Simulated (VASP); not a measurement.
BaS: single point with PBE

BaS:

```
Ba S
1.0
     0.00000    3.21195    3.21195
     3.21195    0.00000    3.21195
     3.21195    3.21195    0.00000
Ba S
1 1
Direct
  0.00000 0.00000 0.00000
  0.50000 0.50000 0.50000
```

```yaml
Program: VASP 6.6.1
Task: single point
Functional: PBE
Potentials_or_basis: VASP PAW PBE potentials, release 64 (Ba_sv, S)
Cutoff: 500 eV
k_mesh: 4 × 4 × 4
Occupations: gaussian, width 0.01 eV
Spin: no spin polarisation
Dipole_correction: no
Further_INCAR_settings: ALGO = Normal; EDIFF = 1e-06; NBANDS = 15
```

```
Pressure               : 0.7 GPa
Band gap on the k mesh : 2.13 eV (least direct gap 2.28 eV)
```

Levels at points of the mesh, in eV from the valence-band top:
```
           k point  band 5  band 6  band 7  band 8  band 9  band 10  band 11  band 12
(0.00, 0.00, 0.00)  -10.33    0.00    0.00    0.00    3.51     3.86     3.86     3.86
(0.50, 0.00, 0.00)   -9.17   -1.90   -1.06   -1.06    5.48     5.64     6.24     6.24
(0.50, 0.50, 0.00)  -10.24   -0.54   -0.15   -0.15    2.13     5.88     5.92     7.40
```

Run time: 8 s on 1 thread of Intel(R) Xeon(R) Platinum 8488C (Sapphire Rapids), on a shared host, peak memory 0.2 GiB.

Caveat: the k points lie up to 0.42 Å⁻¹ apart; spin-orbit coupling is left out, which moves the levels of the heavy elements. A k mesh can miss the band edges.
